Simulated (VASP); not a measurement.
Ge, 4 atoms in the cell. Symmetry: P6_3/mmc, No. 194, hexagonal system. Conventional cell: a = 3.998 Å, b = 3.998 Å, c = 6.599 Å, α = 90.00°, β = 90.00°, γ = 120.00°. Ge (site symmetry 3m) has 4 Ge at 2.45 to 2.47 Å within 3.2 Å. This isn't the form of Ge at room conditions, which is diamond.

```yaml
Program: VASP 6.6.1
Task: single point
Functional: PBE0
Potentials_or_basis: VASP PAW PBE potentials, release 64 (Ge_d)
Cutoff: 520 eV
k_mesh: 6 × 6 × 4
Occupations: fermi-dirac, width 0.05 eV
Spin: no spin polarisation
Dipole_correction: no
Grid_for_exact_exchange_PRECFOCK: Normal
Further_INCAR_settings: ALGO = Normal; EDIFF = 1e-06; NBANDS = 36
Share_of_exact_exchange: 0.25
```

Potentials or basis: VASP PAW PBE potentials, release 64 (Ge_d).

Run with:

```sh
$ cat potpaw_PBE.64/Ge_d/POTCAR > POTCAR
$ cp INCAR.step1 INCAR
$ mpirun -np 8 vasp_std > vasp.out
$ cp INCAR.step2 INCAR
$ mpirun -np 8 vasp_std > vasp.out
```

Hardware: 8 MPI ranks on Intel(R) Xeon(R) Platinum 8488C (Sapphire Rapids) (shared host).

Question: Estimate the wall time of this run.

Answer: It took 58 min on 8 MPI ranks on Intel(R) Xeon(R) Platinum 8488C (Sapphire Rapids), with other jobs on the host, peak memory 0.31 GiB a rank. Counts: k points 21.
